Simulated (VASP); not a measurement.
HfB2N4: single point with PBE

Crystal: HfB2N4.

```xyz
7
Lattice="2.9493 0.0000 0.0000 -1.4746 2.5542 0.0000 0.0000 0.0000 8.0842" Properties=species:S:1:pos:R:3 pbc="T T T"
Hf    0.0000    0.0000    0.0000
B     0.0000    1.7028    2.7075
B     1.4746    0.8514    5.3767
N     0.0000    1.7028    1.2584
N     0.0000    0.0000    3.2835
N     0.0000    0.0000    4.8007
N     1.4746    0.8514    6.8258
```

```
Program                : VASP 6.6.1
Task                   : single point
Functional             : PBE
Potentials or basis    : VASP PAW PBE potentials, release 64 (Hf_pv, B, N)
Cutoff                 : 600 eV
k mesh                 : 6 × 6 × 2
Occupations            : gaussian, width 0.2 eV
Spin                   : no spin polarisation
Dipole correction      : no
Further INCAR settings : ALGO = Normal; EDIFF = 1e-06; NBANDS = 27
```

The pressure is -1.2 GPa. The largest force is 0.193 eV/Å and the band gap on the k mesh is 0.12 eV (least direct gap 0.59 eV).

Forces on the atoms (eV/Å):
```
Hf   0.000  0.000  0.000
B    0.000  0.000  0.019
B    0.000  0.000 -0.019
N    0.000  0.000 -0.193
N    0.000  0.000 -0.012
N    0.000  0.000  0.012
N    0.000  0.000  0.193
```

Stress tensor (GPa, compression positive):
```
-1.06  0.00  0.00
 0.00 -1.06  0.00
 0.00  0.00 -1.59
```

Levels at points of the mesh, in eV from the valence-band top:
```csv
k point,band 16,band 17,band 18,band 19,band 20,band 21
"(0.00, 0.00, 0.00)",-1.13,-0.76,-0.76,1.77,2.20,3.39
"(0.50, 0.00, 0.00)",-3.42,-1.95,-1.18,0.52,2.98,5.29
"(0.00, 0.00, 0.50)",-2.02,0.00,0.00,1.86,1.97,3.27
"(0.50, 0.00, 0.50)",-3.14,-2.49,-0.47,0.12,3.15,4.94
```

It took 36 s on 1 thread of Intel Xeon 8481C (shared host), peak memory 0.2 GiB.

Caveat: spin-orbit coupling is left out, which moves the levels of the heavy elements. A k mesh can miss the band edges.
